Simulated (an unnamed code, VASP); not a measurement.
## Two plane-wave programs on SiO2

```xyz
12
Lattice="4.9834 0.0000 0.0000 0.0000 4.9834 0.0000 0.0000 0.0000 6.9195" Properties=species:S:1:pos:R:3 pbc="T T T"
Si    3.9970    3.9970    3.4598
Si    3.4781    1.5053    1.7299
Si    0.9864    0.9864    0.0000
Si    1.5053    3.4781    5.1897
O     1.3041    1.9511    5.6665
O     0.5406    3.7958    3.9366
O     3.6793    3.0323    2.2067
O     4.4428    1.1876    0.4768
O     3.7958    0.5406    2.9830
O     3.0323    3.6793    4.7129
O     1.1876    4.4428    6.4427
O     1.9511    1.3041    1.2531
```

Alike in both runs: task single point; functional r2SCAN; k mesh 4 × 4 × 4; occupations gaussian, width 0.05 eV; no spin polarisation.

|  | VASP | unnamed code |
| --- | --- | --- |
| version | VASP 6.6.1 | unnamed code |
| potentials or method | VASP PAW PBE potentials, release 64 (Si, O) | scalar-relativistic, plane waves, PAW |
| plane-wave cutoff (eV) | 660 | 500 |
| valence electrons in the cell | 64 | 64 |

|  | VASP | unnamed code | unnamed code less VASP |
| --- | --- | --- | --- |
| gap on the k mesh at the Fermi level (eV) | 6.35 | 6.34 | -0.004 |
| least direct gap on the mesh (eV) | 6.35 | 6.34 | -0.004 |
| pressure (GPa) | -0.1 | 0.0 | +0.10 |
| rms of the force components (eV/Å) | 0.011 | 0.001 | -0.0101 |

VASP's potentials were made for PBE, not for r2SCAN. Atom by atom the forces differ by 0.010 eV/Å (rms over components). The functional is the same, so the differences come from potentials, cutoffs and numerics.

How long it took:

- unnamed code: 5.7 s of wall time on 2 threads of an Intel Xeon 6975P-C (Granite Rapids), started by `dft run input.yaml --threads 2 --pin off --max-ram 5120MiB --backend cpu --events-out ev --progress --plain --runs-dir out`.

Each time is that of a single run on a shared host, so it is rough. A time includes anything else that the run computed. The unnamed code was a development build. These times show the scale of the cost.
